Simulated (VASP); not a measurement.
# Ru (P6_3/mmc) in VASP: further runs

Runs on Ru. Level: LDA. Tasks: single point, relaxation of cell and atoms.

Everything below comes from runs of VASP 6.6.1. Logs are shortened: lines on timing, memory, paths and dates and some standing lists are left out, and cuts for length are marked.

## Step 1: The cell of the first run

It takes space group P6_3/mmc (No. 194, hexagonal). Conventional cell: a = 2.674 Å, b = 2.674 Å, c = 4.226 Å, α = 90.00°, β = 90.00°, γ = 120.00°. Within 3.5 Å of Ru (site symmetry -6m2) lie 12 Ru at 2.62 to 2.67 Å.

## Step 2: Single point, LDA

Input file INCAR:

```
SYSTEM = Ru
PREC = Accurate
ENCUT = 520
EDIFF = 1E-6
ISMEAR = 0
SIGMA = 0.1
LREAL = .False.
LASPH = .True.
NELM = 100
ALGO = Normal
ISIF = 2
LWAVE = .False.
LCHARG = .False.
NBANDS = 21
```

Input file KPOINTS:

```
Automatic mesh
0
Gamma
  18 18 10
  0 0 0
```

Input file POSCAR:

```
Ru
1.0
    2.6739000581      0.0000000000      0.0000000000
   -1.3369500290      2.3156653775      0.0000000000
    0.0000000000      0.0000000000      4.2264169344
Ru
2
Direct
    0.3333333333      0.6666666667      0.2500000000
    0.6666666667      0.3333333333      0.7500000000
```

Potentials or basis: VASP PAW LDA potentials, release 64 (Ru_pv).

Command:

```sh
$ cat potpaw_LDA.64/Ru_pv/POTCAR > POTCAR
$ mpirun -np 1 vasp_std > vasp.out
```

OUTCAR:

```text
SYSTEM = Ru
   PREC = Accurate
   ENCUT = 520
   EDIFF = 1E-6
   ISMEAR = 0
   LREAL = .False.
   LASPH = .True.
   NELM = 100
   ISIF = 2

 ion  position               nearest neighbor table
   1  0.333  0.667  0.250-   2 2.62   2 2.62   2 2.62   2 2.62   2 2.62   2 2.62
   2  0.667  0.333  0.750-   1 2.62   1 2.62   1 2.62   1 2.62   1 2.62   1 2.62

  LATTYP: Found a hexagonal cell.
 ALAT       =     2.6739000581
 C/A-ratio  =     1.5806188872

  Lattice vectors:

 A1 = (   2.6739000581,   0.0000000000,   0.0000000000)
 A2 = (  -1.3369500290,   2.3156653775,   0.0000000000)
 A3 = (   0.0000000000,   0.0000000000,   4.2264169344)

Analysis of symmetry for initial positions (statically):
=====================================================================
 Subroutine PRICEL returns:
 Original cell was already a primitive cell.

 Routine SETGRP: Setting up the symmetry group for a
 hexagonal supercell.

 Subroutine GETGRP returns: Found 24 space group operations
 (whereof 12 operations were pure point group operations)
 out of a pool of 24 trial point group operations.

The static configuration has the point symmetry D_3d.
 The point group associated with its full space group is D_6h.

Analysis of symmetry for dynamics (positions and initial velocities):
=====================================================================
 Subroutine PRICEL returns:
 Original cell was already a primitive cell.

 Routine SETGRP: Setting up the symmetry group for a
 hexagonal supercell.

 Subroutine GETGRP returns: Found 24 space group operations
 (whereof 12 operations were pure point group operations)
 out of a pool of 24 trial point group operations.

The dynamic configuration has the point symmetry D_3d.
 The point group associated with its full space group is D_6h.

 Subroutine INISYM returns: Found 24 space group operations
 (whereof 12 operations are pure point group operations),
 and found     1 'primitive' translations

----------------------------------------------------------------------------------------

                                     Primitive cell

  volume of cell :      26.1694

  direct lattice vectors                    reciprocal lattice vectors
     2.673900058  0.000000000  0.000000000     0.373985556  0.215920661  0.000000000
    -1.336950029  2.315665377  0.000000000     0.000000000  0.431841323  0.000000000
     0.000000000  0.000000000  4.226416934     0.000000000  0.000000000  0.236607040

  length of vectors
     2.673900058  2.673900058  4.226416934     0.431841323  0.431841323  0.236607040

  position of ions in fractional coordinates (direct lattice)
     0.333333333  0.666666667  0.250000000
     0.666666667  0.333333333  0.750000000

  ion indices of the primitive-cell ions
   primitive index   ion index
                 1           1
                 2           2

----------------------------------------------------------------------------------------

 KPOINTS: Automatic mesh

Automatic generation of k-mesh.
 Grid dimensions read from file:
 generate k-points for:   18   18   10

 Generating k-lattice:

  Cartesian coordinates                     Fractional coordinates (reciprocal lattice)
     0.020776975  0.011995592  0.000000000     0.055555556 -0.000000000  0.000000000
     0.000000000  0.023991185  0.000000000     0.000000000  0.055555556  0.000000000
     0.000000000  0.000000000  0.023660704     0.000000000  0.000000000  0.100000000

  Length of vectors
     0.023991185  0.023991185  0.023660704

  Shift w.r.t. Gamma in fractional coordinates (k-lattice)
     0.000000000  0.000000000  0.000000000

 Subroutine IBZKPT returns following result:
 ===========================================

 Found    222 irreducible k-points:

 Following reciprocal coordinates:
            Coordinates               Weight
  0.000000  0.000000  0.000000      1.000000
  0.055556  0.000000  0.000000      6.000000
  0.111111  0.000000  0.000000      6.000000
  0.166667  0.000000  0.000000      6.000000
  0.222222  0.000000  0.000000      6.000000
  0.277778  0.000000  0.000000      6.000000
[... 16 lines left out ...]
  0.333333  0.111111  0.000000     12.000000
  0.388889  0.111111  0.000000     12.000000
 [... further k-points ...]
   k-points           NKPTS =    222   k-points in BZ     NKDIM =    222   number of bands    NBANDS=     21
   number of dos      NEDOS =    301   number of ions     NIONS =      2
   total plane-waves  NPLWV =  12800
   dimension x,y,z NGX =    20 NGY =   20 NGZ =   32
   dimension x,y,z NGXF=    40 NGYF=   40 NGZF=   64
   ions per type =               2
   NGX,Y,Z   is equivalent  to a cutoff of  12.43, 12.43, 12.59 a.u.
   NGXF,Y,Z  is equivalent  to a cutoff of  24.87, 24.87, 25.17 a.u.
 SYSTEM =  Ru
   PREC   = accura    normal or accurate (medium, high low for compatibility)
   ISTART =      0    job   : 0-new  1-cont  2-samecut
   ICHARG =      2    charge: 1-file 2-atom 10-const
   ISPIN  =      1    spin polarized calculation?
   LNONCOLLINEAR =      F non collinear calculations
   LSORBIT =      F    spin-orbit coupling
   LASPH  =      T    aspherical Exc in radial PAW
   ENCUT  =  520.0 eV  38.22 Ry    6.18 a.u.   4.97  4.97  7.86*2*pi/ulx,y,z
   NELM   =    100;   NELMIN=  2; NELMDL= -5     # of ELM steps
   EDIFF  = 0.1E-05   stopping-criterion for ELM
   LREAL  =      F    real-space projection
   EDIFFG = 0.1E-04   stopping-criterion for IOM
   NSW    =      0    number of steps for IOM
   IBRION =     -1    ionic relax: 0-MD 1-quasi-New 2-CG
   NFREE  =      0    steps in history (QN), initial steepest desc. (CG)
   ISIF   =      2    stress and relaxation
   ISYM   =      2    0-nonsym 1-usesym 2-fastsym
   POTIM  = 0.5000    time-step for ionic-motion
   TEBEG  =    0.0;   TEEND  =   0.0 temperature during run
   PSTRESS=    0.0 pullay stress
   NELECT =      28.0000    total number of electrons
   NUPDOWN=      -1.0000    fix difference up-down
   EMIN   =  10.00;   EMAX   =-10.00  energy-range for DOS
   EFERMI =   0.00;   METHOD = LEGACY
   ISMEAR =     0;   SIGMA  =   0.10  broadening in eV -4-tet -1-fermi 0-gaus
   EFERMI_NEDOS =   21; number of points for ismear=-14 and -15
   IALGO  =     38    algorithm
   IMIX   =      4    mixing-type and parameters
     AMIX     =   0.40;   BMIX     =  1.00
     AMIX_MAG =   1.60;   BMIX_MAG =  1.00
  volume/ion in A,a.u.               =      13.08        88.30
  Fermi-wavevector in a.u.,A,eV,Ry     =   1.674415  3.164185 38.146180  2.803665
  Thomas-Fermi vector in A             =   2.759214
   LORBIT       =      0    0 simple, 1 ext, 2 COOP (PROOUT), +10 PAW based schemes
   GGA     = CA    functional components
   LHFCALC =     F    Hartree Fock is set to
   AEXX    =    0.0000 exact exchange contribution
   IVDW    =     0    specifies the selected vdW correction
   LEPSILON=     F    determine dielectric tensor
   LRPA    =     F    only Hartree local field effects (RPA)
 non-spin polarized calculation
 Gauss-broadening in eV      SIGMA  =   0.10
  energy-cutoff  :      520.00
  volume of cell :       26.17
 maximum number of plane-waves:       732
 NGX is ok and might be reduce to    20

 number of electron      27.9999992 magnetization

 Free energy of the ion-electron system (eV)
  ---------------------------------------------------
  ext. energy  EPLUGINS =         0.00000000
  ---------------------------------------------------
  free energy    TOTEN  =       -21.39363970 eV

  energy without entropy =      -21.38506801  energy(sigma->0) =      -21.38935385

 E-fermi :  13.3799     XC(G=0): -14.6082

 val. band max:       13.3777588980   @ k =   0.1667   0.1111   0.3000
 cond. band min:      13.3981889968   @ k =   0.4444   0.1111   0.5000
 fundamental gap:      0.0204300988
 Fermi energy:        13.3798737587

 k-point     1 :       0.0000    0.0000    0.0000
  band No.  band energies     occupation
      1     -30.2254      2.00000
      2     -29.1514      2.00000
      3     -29.1514      2.00000
      4     -28.9564      2.00000
      5     -28.9564      2.00000
      6     -28.9099      2.00000
[... 13 lines left out ...]
     20      23.3313      0.00000
     21      24.1497      0.00000

 k-point     2 :       0.0556    0.0000    0.0000
  band No.  band energies     occupation
      1     -30.2133      2.00000
      2     -29.1774      2.00000
      3     -29.1602      2.00000
      4     -28.9836      2.00000
      5     -28.9599      2.00000
      6     -28.9155      2.00000
[... 13 lines left out ...]
     20      23.3312      0.00000
     21      24.1324      0.00000

 k-point     3 :       0.1111    0.0000    0.0000
  band No.  band energies     occupation
      1     -30.1777      2.00000
      2     -29.2522      2.00000
      3     -29.1851      2.00000
      4     -29.0611      2.00000
      5     -28.9702      2.00000
      6     -28.9323      2.00000
[... 13 lines left out ...]
     20      23.3312      0.00000
     21      24.0740      0.00000

 k-point     4 :       0.1667    0.0000    0.0000
  band No.  band energies     occupation
      1     -30.1207      2.00000
      2     -29.3670      2.00000
      3     -29.2223      2.00000
      4     -29.1775      2.00000
      5     -28.9868      2.00000
      6     -28.9605      2.00000
[... 13 lines left out ...]
     20      23.3312      0.00000
     21      23.9684      0.00000

 k-point     5 :       0.2222    0.0000    0.0000
  band No.  band energies     occupation
      1     -30.0459      2.00000
      2     -29.5076      2.00000
      3     -29.3167      2.00000
      4     -29.2665      2.00000
      5     -29.0083      2.00000
      6     -28.9999      2.00000
[... 13 lines left out ...]
     20      23.3311      0.00000
     21      23.8284      0.00000

 k-point     6 :       0.2778    0.0000    0.0000
  band No.  band energies     occupation
      1     -29.9582      2.00000
      2     -29.6570      2.00000
      3     -29.4607      2.00000
      4     -29.3122      2.00000
      5     -29.0499      2.00000
      6     -29.0322      2.00000
[... 13 lines left out ...]
     20      23.3310      0.00000
     21      23.6835      0.00000

 k-point     7 :       0.3333    0.0000    0.0000
  band No.  band energies     occupation
      1     -29.8642      2.00000
      2     -29.7970      2.00000
      3     -29.5924      2.00000
      4     -29.3541      2.00000
      5     -29.1082      2.00000
      6     -29.0552      2.00000
[... 13 lines left out ...]
     20      23.3308      0.00000
     21      23.4895      0.00000
[... 291 lines left out ...]
      1     -30.0150      2.00000
      2     -29.5161      2.00000
      3     -29.4344      2.00000
      4     -29.2333      2.00000
      5     -29.0504      2.00000
      6     -29.0170      2.00000
[... 13 lines left out ...]
     20      23.3311      0.00000
     21      23.8189      0.00000

 k-point    21 :       0.2222    0.1111    0.0000
  band No.  band energies     occupation
      1     -29.9293      2.00000
      2     -29.6508      2.00000
      3     -29.5369      2.00000
      4     -29.3037      2.00000
      5     -29.0838      2.00000
      6     -29.0670      2.00000
[... 13 lines left out ...]
     20      23.3310      0.00000
     21      23.7540      0.00000

 k-point    22 :       0.2778    0.1111    0.0000
  band No.  band energies     occupation
      1     -29.8370      2.00000
      2     -29.7814      2.00000
      3     -29.6265      2.00000
      4     -29.3706      2.00000
      5     -29.1258      2.00000
      6     -29.1139      2.00000
[... 13 lines left out ...]
     20      23.6927      0.00000
     21      23.7218      0.00000

 k-point    23 :       0.3333    0.1111    0.0000
  band No.  band energies     occupation
      1     -29.8879      2.00000
      2     -29.7469      2.00000
      3     -29.6982      2.00000
      4     -29.4246      2.00000
      5     -29.1885      2.00000
      6     -29.1381      2.00000
[... 13 lines left out ...]
     20      23.3311      0.00000
     21      24.5035      0.00000

 k-point    24 :       0.3889    0.1111    0.0000
  band No.  band energies     occupation
      1     -29.9570      2.00000
      2     -29.7448      2.00000
      3     -29.6737      2.00000
      4     -29.4592      2.00000
      5     -29.2436      2.00000
      6     -29.1538      2.00000
[... 13 lines left out ...]
     20      23.3304      0.00000
     21      24.8371      0.00000

 [... further k-points ...]

------------------------ aborting loop because EDIFF is reached ----------------------------------------

  FORCE on cell =-STRESS in cart. coord.  units (eV):
  Direction    XX          YY          ZZ          XY          YZ          ZX
  --------------------------------------------------------------------------------------
  -------------------------------------------------------------------------------------
  Total        0.1623725      0.1623725      0.1740769      0.0000000      0.0000000     -0.0000000
  in kB        9.9409940      9.9409940     10.6575756      0.0000000      0.0000000     -0.0000000
  external PRESSURE =      10.1798545 kB  Pullay stress =       0.0000000 kB

 VOLUME and BASIS-vectors are now :
 -----------------------------------------------------------------------------
  energy-cutoff  :      520.00
  volume of cell :       26.17
      direct lattice vectors                 reciprocal lattice vectors
     2.673900058  0.000000000  0.000000000     0.373985556  0.215920661  0.000000000
    -1.336950029  2.315665377  0.000000000     0.000000000  0.431841323  0.000000000
     0.000000000  0.000000000  4.226416934     0.000000000  0.000000000  0.236607040

 POSITION                                       TOTAL-FORCE (eV/Angst)
 -----------------------------------------------------------------------------------
     -0.00000      1.54378      1.05660        -0.000000      0.000000      0.000000
      1.33695      0.77189      3.16981         0.000000     -0.000000      0.000000
 -----------------------------------------------------------------------------------
    total drift:                               -0.000000      0.000000     -0.000000

  FREE ENERGIE OF THE ION-ELECTRON SYSTEM (eV)
  ---------------------------------------------------
  free  energy   TOTEN  =       -21.3936396995 eV

  energy  without entropy=      -21.3850680086  energy(sigma->0) =      -21.38935385
```

It took 60 s on 1 thread of Intel Xeon Platinum 8259CL at 2.50GHz (Skylake/Cascade Lake), shared host; peak memory 0.2 GiB.

What came out:

- Free energy: -21.3936 eV
- Pressure: 1.0 GPa
- Band gap on the k mesh: zero (bands 14 and 15 overlap by 3.32 eV)

## Step 3: Relaxation of cell and atoms, LDA

This run uses another cell than the first one, of 13.77 Å³/atom.

Input file INCAR:

```
PREC = Accurate ; ENCUT = 600
EDIFF = 1E-7 ; ISMEAR = 0
SIGMA = 0.1 ; LREAL = False
LASPH = True ; NELM = 60
ALGO = Fast ; ISIF = 3
LWAVE = False ; LCHARG = False
IBRION = 2 ; NSW = 70
EDIFFG = -0.005
```

Input file KPOINTS:

```
Automatic mesh
0
Gamma
  18 18 10
```

Input file POSCAR:

```
Ru
1.0
    2.7200250912      0.0000000000      0.0000000000
   -1.3600125456      2.3556108279      0.0000000000
    0.0000000000      0.0000000000      4.2967694965
Ru
2
Direct
    0.3333333333      0.6666666667      0.2500000000
    0.6666666667      0.3333333333      0.7500000000
```

Potentials or basis: VASP PAW LDA potentials, release 64 (Ru_pv).

Command:

```sh
$ cat potpaw_LDA.64/Ru_pv/POTCAR > POTCAR
$ mpirun -np 1 vasp_std > vasp.out
```

Wall time 11 min (1 thread of Intel Xeon Platinum 8259CL at 2.50GHz (Skylake/Cascade Lake), shared host); peak memory 0.24 GiB.

Results (log left out):

```yaml
Free_energy: -21.3951 eV
Relaxed_volume: 13.12 Å³/atom
Relaxed_cell: a = 2.676 Å, b = 2.676 Å, c = 4.230 Å, α = 90.00°, β = 90.00°, γ = 120.00°
Space_group_after_relaxing_to_0.1_Å: P6_3/mmc (No. 194)
Energy_gained_by_relaxing: 33.2 meV/atom
Ionic_steps: 12
Pressure_after_relaxing: 0.0 GPa
Band_gap_on_the_k_mesh: zero (bands 14 and 15 overlap by 3.31 eV)
```

The path:
```
step  energy change (eV)  largest force (eV/Å)  pressure (GPa)  volume (Å³)
   1              0.0000                0.0000          -15.71        27.53
   2              0.7595                0.0000           82.24        22.50
   3             -0.0660                0.0000           -0.99        26.31
   4             -0.0663                0.0000           -0.24        26.26
   5             -0.0663                0.0000            0.08        26.23
   6             -0.0663                0.0000            0.12        26.23
   7             -0.0663                0.0000            0.10        26.23
   8             -0.0663                0.0000            0.10        26.23
   9             -0.0663                0.0000            0.11        26.23
  10             -0.0663                0.0000            0.11        26.23
  11             -0.0663                0.0000           -0.24        26.26
  12             -0.0663                0.0000           -0.02        26.24
```

Final structure:
```xyz
2
Lattice="2.6762 0.0000 0.0000 -1.3381 2.3177 0.0000 0.0000 0.0000 4.2304" Properties=species:S:1:pos:R:3 pbc="T T T"
Ru    0.0000    1.5451    1.0576
Ru    1.3381    0.7726    3.1728
```

Levels at points of the mesh, in eV from the Fermi level:
```csv
k point,band 10,band 11,band 12,band 13,band 14,band 15,band 16,band 17,band 18
"(0.00, 0.00, 0.00)",-2.75,-2.55,-2.02,-2.02,-1.47,-1.47,1.26,1.26,1.35
"(0.50, 0.00, 0.00)",-3.19,-2.16,-1.85,-1.59,1.53,1.98,2.06,4.28,6.37
"(0.00, 0.00, 0.50)",-2.92,-2.92,-2.92,-2.82,-2.82,0.60,0.60,0.60,0.60
"(0.50, 0.00, 0.50)",-4.77,-1.12,-1.12,0.48,0.48,1.80,1.80,3.54,3.54
```

The gap in the log of VASP goes by the Fermi energy; the results here count the filled bands.